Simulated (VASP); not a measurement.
Here is a VASP 6.6.1 calculation.

POSCAR

```
CdSe
1.0
    0.0000000000      3.0667854610      3.0667854610
    3.0667854610      0.0000000000      3.0667854610
    3.0667854610      3.0667854610      0.0000000000
Cd Se
1 1
Direct
    0.0000000000      0.0000000000      0.0000000000
    0.2500000000      0.2500000000      0.2500000000
```

The input INCAR.step1:

```
ALGO = Normal ; EDIFF = 1E-5
ENCUT = 550 ; GGA = PE
GGA_COMPAT = F ; ISMEAR = 0
LASPH = T ; LCHARG = F
LREAL = F ; LWAVE = T
NBANDS = 16 ; NELM = 120
PREC = Accurate ; SIGMA = 0.02
```

INCAR.step2

```
ALGO = Normal ; EDIFF = 1E-6
ENCUT = 550 ; GGA_COMPAT = F
ISIF = 2 ; ISMEAR = 0
ISTART = 1 ; LASPH = T
LCHARG = F ; LMIXTAU = T
LREAL = F ; LWAVE = F
METAGGA = R2SCAN ; NBANDS = 16
NELM = 120 ; PREC = Accurate
SIGMA = 0.02
```

KPOINTS

```
k-points
0
Gamma
  8 8 8
```

Potentials or basis: VASP PAW PBE potentials, release 64 (Cd, Se).

Command:

```bash
$ cat potpaw_PBE.64/Cd/POTCAR potpaw_PBE.64/Se/POTCAR > POTCAR
$ cp INCAR.step1 INCAR
$ mpirun -np 1 vasp_std > vasp.out
$ cp INCAR.step2 INCAR
$ mpirun -np 1 vasp_std > vasp.out
```

Task: Estimate the band gap on the k mesh.

Result: 1.03 eV.

Task: Predict the pressure.

Result: 0.2 GPa.

Caveat: the PAW data sets were made with another functional, which shifts forces and pressure a little.

Run time: the r2SCAN single point behind this (2 atoms in its input) took 4 min on one MPI rank of Intel Xeon 8481C. The host was shared with other jobs, which can slow a run.
